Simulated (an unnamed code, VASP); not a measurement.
**Two plane-wave programs on As**

```
CELL_PARAMETERS angstrom
5.51547 0.00000 0.00000
0.00000 5.51547 0.00000
0.00000 0.00000 11.03095
ATOMIC_POSITIONS crystal
As 0.29303 0.00000 0.00000
As 0.70697 0.00000 0.00000
As 0.00000 0.29303 0.50000
As 0.00000 0.70697 0.50000
As 0.00000 0.00000 0.35348
As 0.00000 0.00000 0.85348
As 0.00000 0.00000 0.64652
As 0.00000 0.00000 0.14652
```

Alike in both runs: task single point; functional PBE; k mesh 4 × 4 × 2; occupations gaussian, width 0.1 eV; no spin polarisation.

|  | VASP | unnamed code |
| --- | --- | --- |
| version | VASP 6.6.1 | unnamed code |
| potentials or method | VASP PAW PBE potentials, release 64 (As) | scalar-relativistic, plane waves, PAW |
| plane-wave cutoff (eV) | 520 | 420 |
| valence electrons in the cell | 40 | 120 |

```csv
,VASP,unnamed code,unnamed code less VASP
gap on the k mesh at the Fermi level (eV),none,none,-
pressure (GPa),10.4,10.0,-0.35
"traceless stress, the component that is largest in VASP (GPa)",5.97,5.80,-0.170
rms of the force components (eV/Å),0.876,0.843,-0.0328
```

Atom by atom the forces differ by 0.033 eV/Å (rms over components). A gap of «none» marks a metal or a gap that the smearing closes. VASP's potentials hold 40 valence electrons a cell and the unnamed code's 120, so a difference there can come from the potentials and not from the codes.

Run times:

- unnamed code: 14 s of wall time on 1 thread of an Arm Neoverse V1, started by `dft run input.yaml --threads 1 --pin off --max-ram 2560MiB --backend cpu --events-out ev --progress --plain --runs-dir out`.

Each time is that of a single run on a host shared with other jobs, which can slow it. A time includes anything else that the run computed. The unnamed code was a development build. These times show the scale of the cost.
